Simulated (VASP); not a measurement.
# Si31C33 (a cell with a defect) in VASP: further runs

The runs below take Si31C33 (a cell with a defect) through single point, with PBEsol.

Everything below comes from runs of VASP 6.6.1. Logs are shortened: lines on timing, memory, paths and dates and some standing lists are left out, and cuts for length are marked.

## 1. The cell of the first run

The cell holds a defect, 64 atoms: a = 8.714 Å, b = 8.714 Å, c = 8.714 Å, α = 90.00°, β = 90.00°, γ = 90.00°.

## 2. Single point, PBEsol, collinear spin

INCAR reads:

```
SYSTEM = Si31C33
ALGO = Normal
EDIFF = 1E-7
ENCUT = 520
GGA = PS
ISIF = 2
ISMEAR = -1
ISPIN = 2
ISYM = 0
LASPH = .TRUE.
LCHARG = .FALSE.
LORBIT = 11
LREAL = Auto
LWAVE = .FALSE.
MAGMOM = 0 0 0 0 0 0 0 0 0 0 0 0 0 0 0 0 0 0 0 0 0 0 0 0 0 0 0 0 0 0 0 0.2 0 0 0 0 0 0 0 0.2 0 0.2 0 0 0 0 0 0 0 0 0.2 0 0 0 0 0 0 0 0 0 0.2 0 0 0
NBANDS = 170
NELECT = 255.0
NELM = 150
PREC = Accurate
SIGMA = 0.05
```

KPOINTS reads:

```
Automatic mesh
0
Gamma
  1 1 1
  0.25 0.25 0.25
```

POSCAR reads:

```
Si31C33
1.0
    8.7137060000      0.0000000000      0.0000000000
    0.0000000000      8.7137060000      0.0000000000
    0.0000000000      0.0000000000      8.7137060000
Si C
31 33
Direct
    0.0000070000      0.0004340000      0.0000310000
    0.0002630000      0.0005610000      0.4999390000
    0.0002550000      0.5002110000      0.9999590000
    0.0001980000      0.5003460000      0.4999610000
    0.4996910000      0.0005460000      0.9999480000
    0.4999260000      0.0005000000      0.4999860000
    0.4999550000      0.5003940000      0.9998740000
    0.2504210000      0.2508030000      0.9995790000
    0.2541920000      0.2545880000      0.4987360000
    0.2503340000      0.7502080000      0.0003320000
    0.2542810000      0.7462330000      0.5014740000
    0.7498020000      0.2507730000      0.0002970000
    0.7459870000      0.2546160000      0.5014800000
    0.7496910000      0.7500910000      0.9996140000
    0.7461690000      0.7464390000      0.4984700000
    0.2504510000      0.0001480000      0.2503640000
    0.2503220000      0.0008790000      0.7497290000
    0.2542170000      0.4991700000      0.2541370000
    0.2542110000      0.5017270000      0.7456860000
    0.7497470000      0.0008020000      0.2503740000
    0.7496890000      0.0001430000      0.7496490000
    0.7461130000      0.5017460000      0.2539890000
    0.7460820000      0.4988730000      0.7457190000
    0.9998230000      0.2508530000      0.2503820000
    0.0005100000      0.2507570000      0.7496910000
    0.0004710000      0.7501120000      0.2503680000
    0.9997930000      0.7500930000      0.7496550000
    0.4987700000      0.2546200000      0.2541460000
    0.5012040000      0.2545020000      0.7457660000
    0.5012120000      0.7464340000      0.2539490000
    0.4984410000      0.7462960000      0.7456610000
    0.5007770000      0.5007740000      0.4996420000
    0.1247630000      0.1254540000      0.1254670000
    0.1269210000      0.1276490000      0.6248550000
    0.1268830000      0.6248530000      0.1276790000
    0.1244230000      0.6253200000      0.6253620000
    0.6241680000      0.1275810000      0.1276530000
    0.6245690000      0.1251720000      0.6253260000
    0.6245080000      0.6252220000      0.1252480000
    0.6093850000      0.6101280000      0.6102450000
    0.3746290000      0.3753120000      0.1252170000
    0.3893250000      0.3900350000      0.6108740000
    0.3750290000      0.8731460000      0.1275290000
    0.3745110000      0.8755850000      0.6253840000
    0.8724440000      0.3757250000      0.1275200000
    0.8748900000      0.3752850000      0.6253570000
    0.8744930000      0.8751730000      0.1255390000
    0.8723870000      0.8731270000      0.6249100000
    0.3746560000      0.1252640000      0.3753330000
    0.3750850000      0.1275820000      0.8730850000
    0.3894130000      0.6108940000      0.3901540000
    0.3745100000      0.6252780000      0.8754810000
    0.8723650000      0.1275710000      0.3758030000
    0.8745460000      0.1254320000      0.8752350000
    0.8747610000      0.6252110000      0.3754170000
    0.8723410000      0.6247690000      0.8731670000
    0.1245970000      0.3753510000      0.3753440000
    0.1269270000      0.3758150000      0.8730360000
    0.1269240000      0.8730130000      0.3758370000
    0.1246810000      0.8752650000      0.8752730000
    0.6102310000      0.3901810000      0.3902040000
    0.6244960000      0.3752870000      0.8753980000
    0.6244560000      0.8753700000      0.3754230000
    0.6240040000      0.8730440000      0.8731290000
```

Potentials or basis: VASP PAW PBE potentials, release 64 (Si, C).

On the command line:

```
> cat potpaw_PBE.64/Si/POTCAR potpaw_PBE.64/C/POTCAR > POTCAR
> mpirun -np 1 vasp_std > vasp.out
```

OUTCAR:

```text
SYSTEM = Si31C33
   EDIFF = 1E-7
   ENCUT = 520
   GGA = PS
   ISIF = 2
   ISMEAR = -1
   ISPIN = 2
   ISYM = 0
   LASPH = .TRUE.
   LORBIT = 11
   LREAL = Auto
   NELECT = 255.0
   NELM = 150
   PREC = Accurate

 ion  position               nearest neighbor table
   1  0.000  0.000  0.000-  60 1.88  33 1.89  54 1.89  47 1.89  12 3.08  10 3.08  20 3.08  17 3.08
                            14 3.08  26 3.08  25 3.08  21 3.09  27 3.09  24 3.09  16 3.09   8 3.09
   2  0.000  0.001  0.500-  59 1.90  34 1.91  53 1.91  48 1.91  16 3.08  17 3.08  24 3.08  25 3.08
                            26 3.08  20 3.08  27 3.08  21 3.08   9 3.13  15 3.13  13 3.13  11 3.13
   3  0.000  0.500  1.000-  58 1.90  35 1.91  56 1.91  45 1.91   8 3.08  25 3.08  24 3.08  12 3.08
                            10 3.08  27 3.08  26 3.08  14 3.08  18 3.13  22 3.13  19 3.13  23 3.13
   4  0.000  0.500  0.500-  57 1.88  36 1.88  55 1.89  46 1.89  24 3.08  25 3.08  26 3.08  27 3.08
                            19 3.08   9 3.08  18 3.08  23 3.08  13 3.08  11 3.08  22 3.08  15 3.08
   5  0.500  0.001  1.000-  50 1.90  64 1.90  37 1.91  43 1.91   8 3.08  17 3.08  16 3.08  10 3.08
                            21 3.08  12 3.08  14 3.08  20 3.08  30 3.13  29 3.13  28 3.13  31 3.13
   6  0.500  0.001  0.500-  63 1.88  38 1.88  49 1.89  44 1.89  16 3.08  17 3.08  21 3.08  20 3.08
                            29 3.08   9 3.08  31 3.08  11 3.08  28 3.08  30 3.08  13 3.08  15 3.08
   7  0.500  0.500  1.000-  62 1.88  52 1.89  39 1.89  41 1.89   8 3.08  14 3.08  10 3.08  12 3.08
                            19 3.08  29 3.08  18 3.08  28 3.08  30 3.08  31 3.08  22 3.08  23 3.08
   8  0.250  0.251  1.000-  41 1.88  50 1.88  58 1.89  33 1.90   7 3.08   5 3.08   3 3.08  17 3.08
                            25 3.08   1 3.09  24 3.09  16 3.09  28 3.10  18 3.10  29 3.11  19 3.11
   9  0.254  0.255  0.499-  49 1.88  57 1.88  34 1.91  42 1.93  28 3.01  18 3.01  29 3.04  19 3.04
[... 76 lines left out ...]
  63  0.624  0.875  0.375-  30 1.88  15 1.88   6 1.88  20 1.89
  64  0.624  0.873  0.873-  14 1.89  21 1.89   5 1.90  31 1.91

IMPORTANT INFORMATION: All symmetrisations will be switched off!
NOSYMM: (Re-)initialisation of all symmetry stuff for point group C_1.

----------------------------------------------------------------------------------------

                                     Primitive cell

  volume of cell :     661.6201

  direct lattice vectors                    reciprocal lattice vectors
     8.713706000  0.000000000  0.000000000     0.114761733  0.000000000  0.000000000
     0.000000000  8.713706000  0.000000000     0.000000000  0.114761733  0.000000000
     0.000000000  0.000000000  8.713706000     0.000000000  0.000000000  0.114761733

  length of vectors
     8.713706000  8.713706000  8.713706000     0.114761733  0.114761733  0.114761733

  position of ions in fractional coordinates (direct lattice)
     0.000007000  0.000434000  0.000031000
     0.000263000  0.000561000  0.499939000
     0.000255000  0.500211000  0.999959000
     0.000198000  0.500346000  0.499961000
     0.499691000  0.000546000  0.999948000
     0.499926000  0.000500000  0.499986000
[... 56 lines left out ...]
     0.624456000  0.875370000  0.375423000
[... 177 lines left out ...]

 k-point     1 :       0.2500    0.2500    0.2500
  band No.  band energies     occupation
      1      -7.3880      1.00000
      2      -6.7574      1.00000
      3      -6.3460      1.00000
      4      -6.3446      1.00000
      5      -5.8849      1.00000
      6      -5.5803      1.00000
[... 557 lines left out ...]
    138      12.1662      0.00000
    139      12.1708      0.00000
 Fermi energy:         7.8139720080

 spin component 2

 k-point     1 :       0.2500    0.2500    0.2500
  band No.  band energies     occupation
      1      -7.3880      1.00000
      2      -6.7574      1.00000
      3      -6.3460      1.00000
      4      -6.3446      1.00000
      5      -5.8849      1.00000
      6      -5.5803      1.00000
[... 557 lines left out ...]
    138      12.1662      0.00000
    139      12.1708      0.00000
 [bands above 139 left out]

------------------------ aborting loop because EDIFF is reached ----------------------------------------

  FORCE on cell =-STRESS in cart. coord.  units (eV):
  Direction    XX          YY          ZZ          XY          YZ          ZX
  --------------------------------------------------------------------------------------
  -------------------------------------------------------------------------------------
  Total      -23.4934572    -23.5559998    -23.5267456     -1.2180823      1.4423211      0.4020021
  in kB      -56.8916860    -57.0431391    -56.9722970     -2.9497045      3.4927206      0.9734870
  external PRESSURE =     -56.9690407 kB  Pullay stress =       0.0000000 kB

 VOLUME and BASIS-vectors are now :
 -----------------------------------------------------------------------------
  energy-cutoff  :      520.00
  volume of cell :      661.62
      direct lattice vectors                 reciprocal lattice vectors
     8.713706000  0.000000000  0.000000000     0.114761733  0.000000000  0.000000000
     0.000000000  8.713706000  0.000000000     0.000000000  0.114761733  0.000000000
     0.000000000  0.000000000  8.713706000     0.000000000  0.000000000  0.114761733

 POSITION                                       TOTAL-FORCE (eV/Angst)
 -----------------------------------------------------------------------------------
      0.00006      0.00378      0.00027        -0.047768     -0.008765      0.048043
      0.00229      0.00489      4.35632        -0.072433     -0.029127      0.054752
      0.00222      4.35869      8.71335        -0.067538      0.030164      0.039352
      0.00173      4.35987      4.35651        -0.064139      0.002541      0.047938
      4.35416      0.00476      8.71325         0.014771     -0.021732      0.042590
      4.35621      0.00436      4.35673        -0.031610     -0.020368      0.043884
[... 56 lines left out ...]
      5.44133      7.62772      3.27133         0.066889      0.026581     -0.061636
      5.43739      7.60745      7.60819         0.052389      0.011562     -0.057901
 -----------------------------------------------------------------------------------
    total drift:                               -0.004784     -0.018186      0.007802

  FREE ENERGIE OF THE ION-ELECTRON SYSTEM (eV)
  ---------------------------------------------------
  free  energy   TOTEN  =      -517.5284319821 eV

  energy  without entropy=     -517.4184276704  energy(sigma->0) =     -517.47342983

 total charge

# of ion       s       p       d       tot
------------------------------------------
    1        0.708   0.968   0.000   1.675
    2        0.705   0.944   0.000   1.649
    3        0.705   0.944   0.000   1.649
    4        0.708   0.970   0.000   1.678
    5        0.705   0.944   0.000   1.650
    6        0.708   0.970   0.000   1.677
[... 56 lines left out ...]
   63        0.835   1.695   0.000   2.530
   64        0.832   1.673   0.000   2.505
--------------------------------------------------
tot         49.349  84.934   0.000 134.283

 magnetization (x)

# of ion       s       p       d       tot
------------------------------------------
    1        0.000   0.000   0.000   0.000
    2        0.000   0.000   0.000   0.000
    3        0.000   0.000   0.000   0.000
    4       -0.000  -0.000   0.000  -0.000
    5        0.000   0.000   0.000   0.000
    6       -0.000  -0.000   0.000  -0.000
[... 56 lines left out ...]
   63       -0.000   0.000   0.000   0.000
   64       -0.000  -0.000   0.000  -0.000
--------------------------------------------------
tot         -0.000  -0.000   0.000  -0.000
```

Wall time 17 min (1 thread of Intel Xeon 6975P-C (Granite Rapids), shared host); peak memory 1.2 GiB.

What came out:

```
Free energy                                           : -517.5284 eV
Largest force                                         : 0.184 eV/Å
Net moment                                            : 0.00 μB per cell
Valence electrons inside the program's atomic spheres : Si 1.68, 1.65, 1.67 (each value once); C 2.25, 2.52, 2.51, 2.53, 2.43, 2.50 (each value once)
```

Forces on the atoms (eV/Å):
```
Si  -0.048 -0.009  0.048
Si  -0.072 -0.029  0.055
Si  -0.068  0.030  0.039
Si  -0.064  0.003  0.048
Si   0.015 -0.022  0.043
Si  -0.032 -0.020  0.044
Si  -0.037 -0.005  0.048
Si  -0.054 -0.012  0.055
Si  -0.034 -0.005  0.033
Si  -0.050 -0.032  0.037
Si  -0.067  0.009  0.031
Si  -0.076 -0.012  0.038
Si  -0.040 -0.034  0.028
Si  -0.061 -0.018  0.049
Si  -0.091 -0.029  0.083
Si  -0.061 -0.015  0.035
Si  -0.051 -0.019  0.034
Si  -0.035 -0.011  0.040
Si  -0.051  0.004  0.070
Si  -0.067 -0.020  0.040
Si  -0.057 -0.026  0.048
Si  -0.051 -0.002  0.029
Si  -0.093  0.025  0.060
Si  -0.061 -0.026  0.029
Si  -0.060 -0.013  0.040
Si  -0.062 -0.019  0.039
Si  -0.076 -0.010  0.051
Si  -0.040 -0.006  0.040
Si  -0.016 -0.007  0.062
Si  -0.019 -0.008  0.040
Si  -0.014 -0.030  0.060
C   -0.134 -0.055  0.074
C    0.049  0.016 -0.038
C    0.046  0.004 -0.038
C    0.051  0.008 -0.056
C    0.068  0.001 -0.052
C    0.045  0.013 -0.049
C    0.043  0.022 -0.045
C    0.051  0.017 -0.044
C    0.157  0.096  0.003
C    0.050  0.019 -0.034
C    0.048  0.005 -0.102
C    0.041  0.011 -0.033
C    0.046  0.013 -0.045
C    0.052  0.011 -0.026
C    0.060  0.004 -0.047
C    0.044  0.008 -0.043
C    0.059  0.009 -0.051
C    0.045  0.018 -0.030
C    0.034  0.018 -0.042
C    0.052 -0.045 -0.058
C    0.044  0.021 -0.050
C    0.054  0.029 -0.035
C    0.044  0.017 -0.047
C    0.071  0.017 -0.055
C    0.060  0.011 -0.061
C    0.055  0.012 -0.034
C    0.056 -0.001 -0.041
C    0.061  0.019 -0.040
C    0.054  0.009 -0.047
C    0.003  0.000 -0.065
C    0.067  0.002 -0.046
C    0.067  0.027 -0.062
C    0.052  0.012 -0.058
```

Levels at points of the mesh, in eV from the Fermi level:
Spin up:
| k point | band 126 | band 127 | band 128 | band 129 | band 130 | band 131 |
| --- | --- | --- | --- | --- | --- | --- |
| (0.25, 0.25, 0.25) | -0.41 | -0.07 | -0.03 | 2.26 | 2.32 | 2.32 |
Spin down:
| k point | band 126 | band 127 | band 128 | band 129 | band 130 | band 131 |
| --- | --- | --- | --- | --- | --- | --- |
| (0.25, 0.25, 0.25) | -0.41 | -0.07 | -0.03 | 2.26 | 2.32 | 2.32 |

Caveat: the cell carries a net charge on a neutralising background, which shifts energy and pressure; the cell is charged against a uniform background, so pressure and absolute levels hang on convention; the PAW data sets were made with another functional, which shifts forces and pressure a little.

## 3. Single point, PBEsol

INCAR reads:

```
SYSTEM = Si31C33
PREC = Accurate ; ENCUT = 520
EDIFF = 1E-6 ; ISMEAR = -1
SIGMA = 0.05 ; LREAL = Auto
LASPH = .True. ; NELM = 60
ALGO = Normal ; ISIF = 2
LWAVE = .False. ; LCHARG = .True.
GGA = PS ; LELF = .True.
LVHAR = .True. ; NBANDS = 166
ISYM = 0
```

KPOINTS is that of step 2.

POSCAR reads:

```
Si31C33
1.0
    8.7137060000      0.0000000000      0.0000000000
    0.0000000000      8.7137060000      0.0000000000
    0.0000000000      0.0000000000      8.7137060000
Si C
31 33
Direct
    0.9997760000      0.0002930000      0.0000580000
    0.9997600000      0.0002920000      0.4999720000
    0.9997520000      0.5002080000      0.0000580000
    0.9997260000      0.5002380000      0.5000080000
    0.4997000000      0.0002830000      0.0000440000
    0.4997100000      0.0002470000      0.4999990000
    0.4997000000      0.5002330000      0.0000240000
    0.2501620000      0.2506720000      0.9997120000
    0.2537930000      0.2543280000      0.4987880000
    0.2501560000      0.7499590000      0.0004190000
    0.2538490000      0.7461270000      0.5014970000
    0.7494310000      0.2506690000      0.0004380000
    0.7455930000      0.2543820000      0.5015040000
    0.7493890000      0.7499050000      0.9996270000
    0.7455490000      0.7460740000      0.4985360000
    0.2501610000      0.9999480000      0.2504380000
    0.2501650000      0.0006450000      0.7497210000
    0.2537580000      0.4990280000      0.2540700000
    0.2538660000      0.5017310000      0.7458890000
    0.7494290000      0.0006560000      0.2504380000
    0.7494000000      0.9998530000      0.7496690000
    0.7455700000      0.5017360000      0.2541740000
    0.7455720000      0.4987710000      0.7458700000
    0.9993990000      0.2506840000      0.2504540000
    0.0001420000      0.2506590000      0.7497310000
    0.0001290000      0.7499670000      0.2504320000
    0.9993510000      0.7499080000      0.7496720000
    0.4984870000      0.2543390000      0.2541140000
    0.5012210000      0.2543610000      0.7459150000
    0.5012000000      0.7461480000      0.2541240000
    0.4982600000      0.7460450000      0.7458250000
    0.4996280000      0.5002900000      0.5000440000
    0.1250730000      0.1256260000      0.1254050000
    0.1271680000      0.1276910000      0.6249410000
    0.1271900000      0.6251870000      0.1274880000
    0.1247140000      0.6254970000      0.6252670000
    0.6246070000      0.1277440000      0.1275320000
    0.6249510000      0.1252320000      0.6252830000
    0.6249690000      0.6255230000      0.1250120000
    0.6101740000      0.6106560000      0.6104470000
    0.3749550000      0.3755020000      0.1251570000
    0.3894760000      0.3899970000      0.6110640000
    0.3753150000      0.8733240000      0.1274570000
    0.3749300000      0.8756440000      0.6252640000
    0.8727630000      0.3758820000      0.1274960000
    0.8751330000      0.3754660000      0.6252870000
    0.8748490000      0.8754240000      0.1253940000
    0.8727900000      0.8733210000      0.6247840000
    0.3749490000      0.1253760000      0.3752860000
    0.3753040000      0.1276730000      0.8730820000
    0.3894430000      0.6113190000      0.3897220000
    0.3749260000      0.6255110000      0.8754200000
    0.8727500000      0.1277000000      0.3756660000
    0.8748330000      0.1256150000      0.8751720000
    0.8751460000      0.6255170000      0.3752500000
    0.8728030000      0.6250260000      0.8731030000
    0.1248410000      0.3754880000      0.3752720000
    0.1271720000      0.3758620000      0.8730610000
    0.1271740000      0.8732960000      0.3756420000
    0.1250530000      0.8754040000      0.8751580000
    0.6107160000      0.3901250000      0.3899120000
    0.6249570000      0.3754680000      0.8754390000
    0.6249560000      0.8756590000      0.3752500000
    0.6244640000      0.8733330000      0.8730940000
```

Potentials or basis: VASP PAW PBE potentials, release 64 (Si, C).

On the command line:

```
> cat potpaw_PBE.64/Si/POTCAR potpaw_PBE.64/C/POTCAR > POTCAR
> mpirun -np 1 vasp_std > vasp.out
```

Run time: 9.1 min. Hardware: 1 thread of Intel Xeon Platinum 8488C (Sapphire Rapids), shared host; peak memory 0.81 GiB.

The run converged. Its results:

```yaml
Free_energy: -509.6555 eV
Pressure: -3.0 GPa
Largest_force: 0.132 eV/Å
Band_gap_on_the_k_mesh: 2.27 eV
```

Forces in eV/Å, atoms in the order of the input:
```
Si   0.031  0.038  0.037
Si   0.036  0.033  0.044
Si   0.039  0.044  0.037
Si   0.035  0.039  0.041
Si   0.039  0.038  0.041
Si   0.037  0.036  0.042
Si   0.040  0.042  0.037
Si   0.030  0.036  0.036
Si   0.054  0.052  0.023
Si   0.029  0.031  0.031
Si   0.031  0.050  0.029
Si   0.024  0.036  0.035
Si   0.045  0.037  0.037
Si   0.031  0.039  0.040
Si   0.033  0.032  0.049
Si   0.030  0.035  0.038
Si   0.027  0.032  0.028
Si   0.059  0.019  0.058
Si   0.028  0.029  0.050
Si   0.024  0.036  0.039
Si   0.028  0.039  0.036
Si   0.051  0.035  0.037
Si   0.030  0.045  0.029
Si   0.034  0.034  0.038
Si   0.030  0.035  0.028
Si   0.032  0.030  0.037
Si   0.036  0.035  0.034
Si   0.020  0.061  0.063
Si   0.026  0.033  0.047
Si   0.030  0.048  0.034
Si   0.047  0.038  0.035
C    0.059  0.022  0.032
C   -0.031 -0.035 -0.035
C   -0.041 -0.044 -0.038
C   -0.050 -0.040 -0.052
C   -0.028 -0.034 -0.033
C   -0.032 -0.051 -0.051
C   -0.030 -0.029 -0.036
C   -0.036 -0.038 -0.032
C    0.011  0.025  0.023
C   -0.037 -0.036 -0.042
C   -0.048 -0.040 -0.093
C   -0.028 -0.036 -0.034
C   -0.042 -0.028 -0.029
C   -0.036 -0.036 -0.033
C   -0.028 -0.044 -0.031
C   -0.036 -0.041 -0.040
C   -0.046 -0.048 -0.021
C   -0.034 -0.039 -0.040
C   -0.024 -0.029 -0.035
C   -0.045 -0.095 -0.035
C   -0.042 -0.031 -0.029
C   -0.033 -0.029 -0.039
C   -0.034 -0.037 -0.038
C   -0.033 -0.030 -0.049
C   -0.046 -0.023 -0.046
C   -0.041 -0.032 -0.038
C   -0.031 -0.034 -0.029
C   -0.033 -0.028 -0.036
C   -0.031 -0.040 -0.037
C   -0.091 -0.066 -0.069
C   -0.028 -0.045 -0.030
C   -0.029 -0.029 -0.048
C   -0.012 -0.050 -0.049
```

Stress tensor (GPa, compression positive):
```
-2.97 -0.12 -0.12
-0.12 -2.97 -0.11
-0.12 -0.11 -2.97
```

Levels at points of the mesh, in eV from the valence-band top:
```tsv
k point	band 125	band 126	band 127	band 128	band 129	band 130	band 131	band 132
(0.25, 0.25, 0.25)	-0.43	-0.39	-0.03	-0.02	2.27	2.33	2.33	3.41
```

Caveat: the PAW data sets were made with another functional, which shifts forces and pressure a little.
